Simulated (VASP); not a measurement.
Runs of VASP 6.6.1 on CaGe4N. The structure is that of space group P6/mmm (No. 191), or close to it. The cells are those of the table. The cell was generated, and may not be a known phase.

| task | cell | k mesh | cutoff (eV) | gap on the mesh (eV) | pressure (GPa) | relaxed volume (Å³/atom) |
| --- | --- | --- | --- | --- | --- | --- |
| single point | a = 5.036, b = 5.036, c = 5.156 Å, angles 90.0, 90.0, 120.0°, 6 atoms | 6 × 6 × 4 | 520 | none | 0.0 | - |
| single point | a = 4.069, b = 4.069, c = 7.988 Å, angles 90.0, 90.0, 120.0°, 6 atoms | 6 × 6 × 2 | 520 | none | (a) | - |
| relaxation of cell and atoms | relaxed from a = 5.236, b = 5.236, c = 4.910 Å, angles 90.0, 90.0, 120.0°, 6 atoms | 6 × 6 × 4 | 600 | none | 0.0 | 18.89 |
| single point | a = 5.019, b = 5.019, c = 5.194 Å, angles 90.0, 90.0, 120.0°, 6 atoms | 12 × 12 × 8 | 520 | none | 0.0 | - |
| single point | a = 5.236, b = 5.236, c = 4.910 Å, angles 90.0, 90.0, 120.0°, 6 atoms | 6 × 6 × 2 | 520 | none | 0.2 | - |
| relaxation of cell and atoms | relaxed from a = 4.069, b = 4.069, c = 7.988 Å, angles 90.0, 90.0, 120.0°, 6 atoms | 6 × 6 × 2 | 600 | none | 0.1 | 19.22 |

Alike in all rows: level PBE; potentials or basis VASP PAW PBE potentials, release 64 (Ca_sv, Ge_d, N); no spin polarisation; smearing gaussian 0.1 eV.

Task: Estimate the missing entries.

Result: (a) 36.7.

Caveats: some runs use coarse meshes; an odd number of electrons without spin polarisation forces a metal; a magnetic or distorted state may lie lower; a cell axis changed by over 15 % at a fixed basis, so the end point is rough (at least some runs).

A k mesh can miss the band edges, and the runs leave out spin-orbit coupling on Ge.

A gap of «none» marks levels without a gap at the run's occupations.

Wall-clock times with 6 atoms in the input: PBE single point (4 runs), 99 s to 47 min each; PBE cell relaxation (2 runs), 29 to 66 min each. They ran on one MPI rank of virtual AMD Turin. Launch command: `mpirun -np 1 vasp_std > vasp.out`. The times give a sense of scale, and aren't a controlled comparison. The hosts were shared with other jobs.
